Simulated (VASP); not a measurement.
# GaP (F-43m) in VASP: a series of runs

The runs below take GaP through single point, relaxation of cell and atoms, with LDA.

Everything below comes from runs of VASP 6.6.1. Logs are shortened: lines on timing, memory, paths and dates and some standing lists are left out, and cuts for length are marked.

**Measured values to compare with.**

From “Stacking defects in GaP nanowires: Electronic structure and optical properties”, 2018, arxiv:1810.01194, for a bulk crystal of GaP at 10 K: band gap 2.34 eV (indirect).

How close the calculation comes is told below.

**1. The cell of the first run**

Symmetry: F-43m, No. 216, cubic system. Conventional cell: a = 5.158 Å, b = 5.158 Å, c = 5.158 Å, α = 90.00°, β = 90.00°, γ = 90.00°. Ga (site symmetry -43m) has 4 P at 2.23 Å within 3.0 Å. Within 3.0 Å of P (site symmetry -43m) lie 4 Ga at 2.23 Å.

**2. Single point, LDA**

INCAR reads:

```
SYSTEM = GaP
ALGO     = Normal         ! electronic algorithm
EDIFF    = 1E-6           ! SCF threshold, eV
ENCUT    = 500            ! plane-wave cutoff, eV
GGA_COMPAT= .FALSE.      
ISIF     = 2              ! what is computed and relaxed
ISMEAR   = 0              ! smearing method
LASPH    = .TRUE.         ! aspherical terms in the spheres
LCHARG   = .FALSE.        ! write CHGCAR
LREAL    = .FALSE.        ! projectors in reciprocal space
LWAVE    = .FALSE.        ! write WAVECAR
NBANDS   = 16             ! bands
NELM     = 120            ! most SCF steps
PREC     = Accurate       ! precision mode
SIGMA    = 0.01           ! smearing width, eV
```

KPOINTS reads:

```
k-points
0
G
  8 8 8
  0 0 0
```

POSCAR reads:

```
GaP
1.0
    0.0000000000      2.5790110938      2.5790110938
    2.5790110938      0.0000000000      2.5790110938
    2.5790110938      2.5790110938      0.0000000000
Ga P
1 1
Direct
    0.0000000000      0.0000000000      0.0000000000
    0.7500000000      0.7500000000      0.7500000000
```

Potentials or basis: VASP PAW LDA potentials, release 64 (Ga_d, P).

On the command line:

```sh
> cat potpaw_LDA.64/Ga_d/POTCAR potpaw_LDA.64/P/POTCAR > POTCAR
> mpirun -np 1 vasp_std > vasp.out
```

OUTCAR:

```text
SYSTEM = GaP
   EDIFF = 1E-6
   ENCUT = 500
   ISIF = 2
   ISMEAR = 0
   LASPH = .TRUE.
   LREAL = .FALSE.
   NELM = 120
   PREC = Accurate

 ion  position               nearest neighbor table
   1  0.000  0.000  0.000-   2 2.23   2 2.23   2 2.23   2 2.23
   2  0.750  0.750  0.750-   1 2.23   1 2.23   1 2.23   1 2.23

  LATTYP: Found a face centered cubic cell.
 ALAT       =     5.1580221876

  Lattice vectors:

 A1 = (   0.0000000000,   2.5790110938,   2.5790110938)
 A2 = (   2.5790110938,   0.0000000000,   2.5790110938)
 A3 = (   2.5790110938,   2.5790110938,   0.0000000000)

Analysis of symmetry for initial positions (statically):
=====================================================================
 Subroutine PRICEL returns:
 Original cell was already a primitive cell.

 Routine SETGRP: Setting up the symmetry group for a
 face centered cubic supercell.

 Subroutine GETGRP returns: Found 24 space group operations
 (whereof 24 operations were pure point group operations)
 out of a pool of 48 trial point group operations.

The static configuration has the point symmetry T_d .

Analysis of symmetry for dynamics (positions and initial velocities):
=====================================================================
 Subroutine PRICEL returns:
 Original cell was already a primitive cell.

 Routine SETGRP: Setting up the symmetry group for a
 face centered cubic supercell.

 Subroutine GETGRP returns: Found 24 space group operations
 (whereof 24 operations were pure point group operations)
 out of a pool of 48 trial point group operations.

The dynamic configuration has the point symmetry T_d .

 Subroutine INISYM returns: Found 24 space group operations
 (whereof 24 operations are pure point group operations),
 and found     1 'primitive' translations

----------------------------------------------------------------------------------------

                                     Primitive cell

  volume of cell :      34.3075

  direct lattice vectors                    reciprocal lattice vectors
     0.000000000  2.579011094  2.579011094    -0.193872760  0.193872760  0.193872760
     2.579011094  0.000000000  2.579011094     0.193872760 -0.193872760  0.193872760
     2.579011094  2.579011094  0.000000000     0.193872760  0.193872760 -0.193872760

  length of vectors
     3.647272466  3.647272466  3.647272466     0.335797471  0.335797471  0.335797471

  position of ions in fractional coordinates (direct lattice)
     0.000000000  0.000000000  0.000000000
     0.750000000  0.750000000  0.750000000

  ion indices of the primitive-cell ions
   primitive index   ion index
                 1           1
                 2           2

----------------------------------------------------------------------------------------

 KPOINTS: k-points

Automatic generation of k-mesh.
 Grid dimensions read from file:
 generate k-points for:    8    8    8

 Generating k-lattice:

  Cartesian coordinates                     Fractional coordinates (reciprocal lattice)
    -0.024234095  0.024234095  0.024234095     0.125000000  0.000000000  0.000000000
     0.024234095 -0.024234095  0.024234095     0.000000000  0.125000000  0.000000000
     0.024234095  0.024234095 -0.024234095     0.000000000  0.000000000  0.125000000

  Length of vectors
     0.041974684  0.041974684  0.041974684

  Shift w.r.t. Gamma in fractional coordinates (k-lattice)
     0.000000000  0.000000000  0.000000000

 Subroutine IBZKPT returns following result:
 ===========================================

 Found     29 irreducible k-points:

 Following reciprocal coordinates:
            Coordinates               Weight
  0.000000  0.000000  0.000000      1.000000
  0.125000  0.000000  0.000000      8.000000
  0.250000  0.000000  0.000000      8.000000
  0.375000  0.000000  0.000000      8.000000
  0.500000  0.000000  0.000000      4.000000
  0.125000  0.125000  0.000000      6.000000
[... 16 lines left out ...]
  0.500000  0.250000  0.125000     48.000000
 -0.375000  0.250000  0.125000     24.000000
 [... further k-points ...]
   k-points           NKPTS =     29   k-points in BZ     NKDIM =     29   number of bands    NBANDS=     16
   number of dos      NEDOS =    301   number of ions     NIONS =      2
   total plane-waves  NPLWV =  21952
   dimension x,y,z NGX =    28 NGY =   28 NGZ =   28
   dimension x,y,z NGXF=    56 NGYF=   56 NGZF=   56
   ions per type =               1   1
   NGX,Y,Z   is equivalent  to a cutoff of  12.76, 12.76, 12.76 a.u.
   NGXF,Y,Z  is equivalent  to a cutoff of  25.53, 25.53, 25.53 a.u.
 SYSTEM =  GaP
   PREC   = accura    normal or accurate (medium, high low for compatibility)
   ISTART =      0    job   : 0-new  1-cont  2-samecut
   ICHARG =      2    charge: 1-file 2-atom 10-const
   ISPIN  =      1    spin polarized calculation?
   LNONCOLLINEAR =      F non collinear calculations
   LSORBIT =      F    spin-orbit coupling
   LASPH  =      T    aspherical Exc in radial PAW
   ENCUT  =  500.0 eV  36.75 Ry    6.06 a.u.   6.65  6.65  6.65*2*pi/ulx,y,z
   NELM   =    120;   NELMIN=  2; NELMDL= -5     # of ELM steps
   EDIFF  = 0.1E-05   stopping-criterion for ELM
   LREAL  =      F    real-space projection
   EDIFFG = 0.1E-04   stopping-criterion for IOM
   NSW    =      0    number of steps for IOM
   IBRION =     -1    ionic relax: 0-MD 1-quasi-New 2-CG
   NFREE  =      0    steps in history (QN), initial steepest desc. (CG)
   ISIF   =      2    stress and relaxation
   ISYM   =      2    0-nonsym 1-usesym 2-fastsym
   POTIM  = 0.5000    time-step for ionic-motion
   TEBEG  =    0.0;   TEEND  =   0.0 temperature during run
   PSTRESS=    0.0 pullay stress
   NELECT =      18.0000    total number of electrons
   NUPDOWN=      -1.0000    fix difference up-down
   EMIN   =  10.00;   EMAX   =-10.00  energy-range for DOS
   EFERMI =   0.00;   METHOD = LEGACY
   ISMEAR =     0;   SIGMA  =   0.01  broadening in eV -4-tet -1-fermi 0-gaus
   EFERMI_NEDOS =   21; number of points for ismear=-14 and -15
   IALGO  =     38    algorithm
   IMIX   =      4    mixing-type and parameters
     AMIX     =   0.40;   BMIX     =  1.00
     AMIX_MAG =   1.60;   BMIX_MAG =  1.00
  volume/ion in A,a.u.               =      17.15       115.76
  Fermi-wavevector in a.u.,A,eV,Ry     =   1.320391  2.495177 23.720827  1.743432
  Thomas-Fermi vector in A             =   2.450220
   LORBIT       =      0    0 simple, 1 ext, 2 COOP (PROOUT), +10 PAW based schemes
   GGA     = CA    functional components
   LHFCALC =     F    Hartree Fock is set to
   AEXX    =    0.0000 exact exchange contribution
   IVDW    =     0    specifies the selected vdW correction
   LEPSILON=     F    determine dielectric tensor
   LRPA    =     F    only Hartree local field effects (RPA)
 non-spin polarized calculation
 Gauss-broadening in eV      SIGMA  =   0.01
  energy-cutoff  :      500.00
  volume of cell :       34.31
 maximum number of plane-waves:       893
   NGX = 13   NGY = 13   NGZ = 13

 number of electron      18.0000008 magnetization

 Free energy of the ion-electron system (eV)
  ---------------------------------------------------
  ext. energy  EPLUGINS =         0.00000000
  ---------------------------------------------------
  free energy    TOTEN  =       -10.22987445 eV

  energy without entropy =      -10.22987445  energy(sigma->0) =      -10.22987445

 E-fermi :   6.4523     XC(G=0): -10.9220

 val. band max:        6.3741339918   @ k =   0.0000   0.0000   0.0000
 cond. band min:       7.4930952729   @ k =   0.5000   0.5000   0.0000
 fundamental gap:      1.1189612811
 Fermi energy:         6.4522811440

 k-point     1 :       0.0000    0.0000    0.0000
  band No.  band energies     occupation
      1      -8.7348      2.00000
      2      -8.7348      2.00000
      3      -8.7348      2.00000
      4      -8.5757      2.00000
      5      -8.5757      2.00000
      6      -7.5101      2.00000
[... 8 lines left out ...]
     15      16.3862      0.00000
     16      16.3862      0.00000

 k-point     2 :       0.1250    0.0000    0.0000
  band No.  band energies     occupation
      1      -8.7643      2.00000
      2      -8.7270      2.00000
      3      -8.7270      2.00000
      4      -8.5759      2.00000
      5      -8.5759      2.00000
      6      -7.2561      2.00000
[... 8 lines left out ...]
     15      15.6226      0.00000
     16      16.6242      0.00000

 k-point     3 :       0.2500    0.0000    0.0000
  band No.  band energies     occupation
      1      -8.8194      2.00000
      2      -8.7105      2.00000
      3      -8.7105      2.00000
      4      -8.5739      2.00000
      5      -8.5739      2.00000
      6      -6.5440      2.00000
[... 8 lines left out ...]
     15      15.4343      0.00000
     16      16.5349      0.00000

 k-point     4 :       0.3750    0.0000    0.0000
  band No.  band energies     occupation
      1      -8.8630      2.00000
      2      -8.6984      2.00000
      3      -8.6984      2.00000
      4      -8.5673      2.00000
      5      -8.5673      2.00000
      6      -5.5186      2.00000
[... 8 lines left out ...]
     15      16.8699      0.00000
     16      16.9600      0.00000

 k-point     5 :       0.5000    0.0000    0.0000
  band No.  band energies     occupation
      1      -8.8792      2.00000
      2      -8.6948      2.00000
      3      -8.6948      2.00000
      4      -8.5630      2.00000
      5      -8.5630      2.00000
      6      -4.8254      2.00000
[... 8 lines left out ...]
     15      18.5558      0.00000
     16      18.5558      0.00000

 k-point     6 :       0.1250    0.1250    0.0000
  band No.  band energies     occupation
      1      -8.7787      2.00000
      2      -8.7197      2.00000
      3      -8.7197      2.00000
      4      -8.5837      2.00000
      5      -8.5703      2.00000
      6      -7.1740      2.00000
[... 8 lines left out ...]
     15      16.6481      0.00000
     16      17.0957      0.00000

 k-point     7 :       0.2500    0.1250    0.0000
  band No.  band energies     occupation
      1      -8.8200      2.00000
      2      -8.7060      2.00000
      3      -8.7023      2.00000
      4      -8.5900      2.00000
      5      -8.5652      2.00000
      6      -6.6180      2.00000
[... 8 lines left out ...]
     15      16.6175      0.00000
     16      18.0496      0.00000

 k-point     8 :       0.3750    0.1250    0.0000
  band No.  band energies     occupation
      1      -8.8580      2.00000
      2      -8.6956      2.00000
      3      -8.6882      2.00000
      4      -8.5869      2.00000
      5      -8.5604      2.00000
      6      -5.6823      2.00000
[... 8 lines left out ...]
     15      17.6519      0.00000
     16      17.7893      0.00000

 k-point     9 :       0.5000    0.1250    0.0000
  band No.  band energies     occupation
      1      -8.8778      2.00000
      2      -8.6915      2.00000
      3      -8.6835      2.00000
      4      -8.5759      2.00000
      5      -8.5609      2.00000
      6      -4.7469      2.00000
[... 8 lines left out ...]
     15      18.5640      0.00000
     16      19.2690      0.00000
[... 172 lines left out ...]
 k-point    19 :       0.5000    0.3750    0.0000
  band No.  band energies     occupation
      1      -8.9097      2.00000
      2      -8.6466      2.00000
      3      -8.6339      2.00000
      4      -8.6279      2.00000
      5      -8.5442      2.00000
      6      -4.0061      2.00000
[... 8 lines left out ...]
     15      18.8962      0.00000
     16      20.7509      0.00000

 k-point    20 :      -0.3750    0.3750    0.0000
  band No.  band energies     occupation
      1      -8.8979      2.00000
      2      -8.6619      2.00000
      3      -8.6406      2.00000
      4      -8.6125      2.00000
      5      -8.5555      2.00000
      6      -3.6933      2.00000
[... 8 lines left out ...]
     15      17.0832      0.00000
     16      22.4584      0.00000

 k-point    21 :       0.5000    0.5000    0.0000
  band No.  band energies     occupation
      1      -8.9210      2.00000
      2      -8.6457      2.00000
      3      -8.6255      2.00000
      4      -8.6255      2.00000
      5      -8.5385      2.00000
      6      -3.6791      2.00000
[... 8 lines left out ...]
     15      19.1460      0.00000
     16      20.0892      0.00000

 k-point    22 :       0.3750    0.2500    0.1250
  band No.  band energies     occupation
      1      -8.8512      2.00000
      2      -8.6914      2.00000
      3      -8.6843      2.00000
      4      -8.5972      2.00000
      5      -8.5606      2.00000
      6      -5.9459      2.00000
[... 8 lines left out ...]
     15      18.1557      0.00000
     16      19.6921      0.00000

 k-point    23 :       0.5000    0.2500    0.1250
  band No.  band energies     occupation
      1      -8.8733      2.00000
      2      -8.6861      2.00000
      3      -8.6693      2.00000
      4      -8.5934      2.00000
      5      -8.5609      2.00000
      6      -4.9704      2.00000
[... 8 lines left out ...]
     15      18.6644      0.00000
     16      19.8557      0.00000

 k-point    24 :      -0.3750    0.2500    0.1250
  band No.  band energies     occupation
      1      -8.8814      2.00000
      2      -8.6856      2.00000
      3      -8.6641      2.00000
      4      -8.5868      2.00000
      5      -8.5637      2.00000
      6      -4.3176      2.00000
[... 8 lines left out ...]
     15      18.8030      0.00000
     16      19.7787      0.00000

 [... further k-points ...]
[... 5 lines left out ...]
  --------------------------------------------------------------------------------------
  -------------------------------------------------------------------------------------
  Total        3.4516811      3.4516811      3.4516811     -0.0000000     -0.0000000     -0.0000000
  in kB      161.1950199    161.1950199    161.1950199     -0.0000000     -0.0000000     -0.0000000
  external PRESSURE =     161.1950199 kB  Pullay stress =       0.0000000 kB

 VOLUME and BASIS-vectors are now :
 -----------------------------------------------------------------------------
  energy-cutoff  :      500.00
  volume of cell :       34.31
      direct lattice vectors                 reciprocal lattice vectors
     0.000000000  2.579011094  2.579011094    -0.193872760  0.193872760  0.193872760
     2.579011094  0.000000000  2.579011094     0.193872760 -0.193872760  0.193872760
     2.579011094  2.579011094  0.000000000     0.193872760  0.193872760 -0.193872760

 POSITION                                       TOTAL-FORCE (eV/Angst)
 -----------------------------------------------------------------------------------
      0.00000      0.00000      0.00000        -0.000000     -0.000000     -0.000000
      3.86852      3.86852      3.86852         0.000000      0.000000      0.000000
 -----------------------------------------------------------------------------------
    total drift:                               -0.000001     -0.000001     -0.000001

  FREE ENERGIE OF THE ION-ELECTRON SYSTEM (eV)
  ---------------------------------------------------
  free  energy   TOTEN  =       -10.2298744547 eV

  energy  without entropy=      -10.2298744547  energy(sigma->0) =      -10.22987445
```

Wall time 22 s (1 thread of Intel Xeon 8481C, shared host); peak memory 0.14 GiB.

Results:

```
Free energy            : -10.2299 eV
Pressure               : 16.1 GPa
Band gap on the k mesh : 1.12 eV (least direct gap 3.05 eV)
```

Levels at points of the mesh, in eV from the valence-band top:
```tsv
k point	band 5	band 6	band 7	band 8	band 9	band 10	band 11	band 12	band 13	band 14
(0.00, 0.00, 0.00)	-14.95	-13.88	0.00	0.00	0.00	3.05	3.70	3.70	3.70	9.27
(0.50, 0.00, 0.00)	-14.94	-11.20	-7.77	-1.40	-1.40	2.03	4.54	4.54	8.28	11.95
(0.50, 0.50, 0.00)	-14.91	-10.05	-7.70	-3.34	-3.34	1.12	1.45	11.70	11.70	12.61
```

Caveat: the cell stands under pressure. A k mesh can miss the band edges.

**3. Relaxation of cell and atoms, LDA, target pressure 16 GPa, at which the enthalpy is minimised**

This run uses another cell than the first one, of 19.59 Å³/atom.

INCAR reads:

```
ALGO     = Normal         # electronic algorithm
EDIFF    = 1E-7           # SCF threshold, eV
EDIFFG   = -0.001         # ionic threshold
ENCUT    = 500            # plane-wave cutoff, eV
GGA_COMPAT= False        
IBRION   = 2              # ionic algorithm
ISIF     = 3              # what is computed and relaxed
ISMEAR   = 0              # smearing method
LASPH    = True           # aspherical terms in the spheres
LCHARG   = False          # write CHGCAR
LREAL    = False          # projectors in reciprocal space
LWAVE    = False          # write WAVECAR
NELM     = 120            # most SCF steps
NELMIN   = 4            
NSW      = 80             # ionic steps
PREC     = Accurate       # precision mode
PSTRESS  = 160.0        
SIGMA    = 0.01           # smearing width, eV
```

KPOINTS reads:

```
k-points
0
Gamma
  8 8 8
```

POSCAR reads:

```
GaP
1.0
    0.0000000000      2.6956501129      2.6956501129
    2.6956501129      0.0000000000      2.6956501129
    2.6956501129      2.6956501129      0.0000000000
Ga P
1 1
Direct
    0.0000000000      0.0000000000      0.0000000000
    0.7500000000      0.7500000000      0.7500000000
```

Potentials or basis: VASP PAW LDA potentials, release 64 (Ga_d, P).

On the command line:

```sh
> cat potpaw_LDA.64/Ga_d/POTCAR potpaw_LDA.64/P/POTCAR > POTCAR
> mpirun -np 1 vasp_std > vasp.out
```

It took 58 s on 1 thread of Intel Xeon (Emerald Rapids), shared host; peak memory 0.15 GiB.

Results (log left out):

```yaml
Free_energy: -10.2345 eV
Relaxed_volume: 17.17 Å³/atom
Relaxed_cell: a = 3.649 Å, b = 3.649 Å, c = 3.649 Å, α = 60.00°, β = 60.00°, γ = 60.00°
Space_group_after_relaxing_to_0.1_Å: F-43m (No. 216)
Energy_change_on_relaxing_the_run_minimises_the_enthalpy: +108.1 meV/atom
Ionic_steps: 9
Pressure_after_relaxing: 16.0 GPa
Band_gap_on_the_k_mesh: 1.12 eV (least direct gap 3.04 eV)
```

Step by step:
```tsv
step	energy change (eV)	largest force (eV/Å)	pressure (GPa)	volume (Å³)
1	0.0000	0.0000	0.12	39.18
2	1.2228	0.0000	50.41	29.16
3	0.1989	0.0000	15.21	34.52
4	0.2135	0.0000	15.88	34.37
5	0.2227	0.0000	16.29	34.28
6	0.2092	0.0000	15.66	34.42
7	0.2163	0.0000	16.02	34.35
8	0.2159	0.0000	15.97	34.35
9	0.2162	0.0000	16.00	34.35
```

Final structure:
```
Ga P
1.0
     0.00000    2.57998    2.57998
     2.57998    0.00000    2.57998
     2.57998    2.57998    0.00000
Ga P
1 1
Direct
  0.00000 0.00000 0.00000
  0.75000 0.75000 0.75000
```

Levels at points of the mesh, in eV from the valence-band top:
```csv
k point,band 6,band 7,band 8,band 9,band 10,band 11,band 12,band 13
"(0.00, 0.00, 0.00)",-13.87,0.00,0.00,0.00,3.04,3.70,3.70,3.70
"(0.50, 0.00, 0.00)",-11.19,-7.76,-1.40,-1.40,2.03,4.54,4.54,8.28
"(0.50, 0.50, 0.00)",-10.05,-7.69,-3.34,-3.34,1.12,1.45,11.69,11.69
```

Caveat: the cell is relaxed towards a set pressure, so the run minimises the enthalpy, not the energy. Zero-point motion and thermal expansion aren't in these numbers.

[end of part 1 of 2]
